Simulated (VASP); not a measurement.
A run of VASP 6.6.1:

Contents of INCAR:

```
PREC = Accurate
ENCUT = 520
EDIFF = 1E-6
ISMEAR = -1
SIGMA = 0.05
LREAL = F
LASPH = T
NELM = 150
ALGO = Normal
ISIF = 2
LWAVE = F
LCHARG = F
ISPIN = 2
MAGMOM = 0.585 0.585 0 0
LORBIT = 11
NUPDOWN = 1.17
LMAXMIX = 4
GGA = CA
NBANDS = 30
```

Contents of KPOINTS:

```
regular mesh
0
Gamma
  7 7 3
```

The input POSCAR:

```
YI
1.0
    3.9559735753      0.0000000000      0.0000000000
   -1.9779867876      3.4259736129      0.0000000000
    0.0000000000      0.0000000000     11.0794760000
Y I
2 2
Direct
    0.6666666667      0.3333333333      0.6267270000
    0.3333333333      0.6666666667      0.3732730000
    0.3333333333      0.6666666667      0.8199750000
    0.6666666667      0.3333333333      0.1800250000
```

Potentials or basis: VASP PAW LDA potentials, release 64 (Y_sv, I).

The run is started by

```bash
$ cat potpaw_LDA.64/Y_sv/POTCAR potpaw_LDA.64/I/POTCAR > POTCAR
$ mpirun -np 1 vasp_std > vasp.out
```

Hardware: 1 thread of Intel Xeon 8259CL, on a shared host.

Problem. How long does it take, and how much memory?

Solution. It took 5.9 min on 1 thread of Intel Xeon 8259CL (shared host), peak memory 0.33 GiB. Counts: scf iterations 14, k points 20.
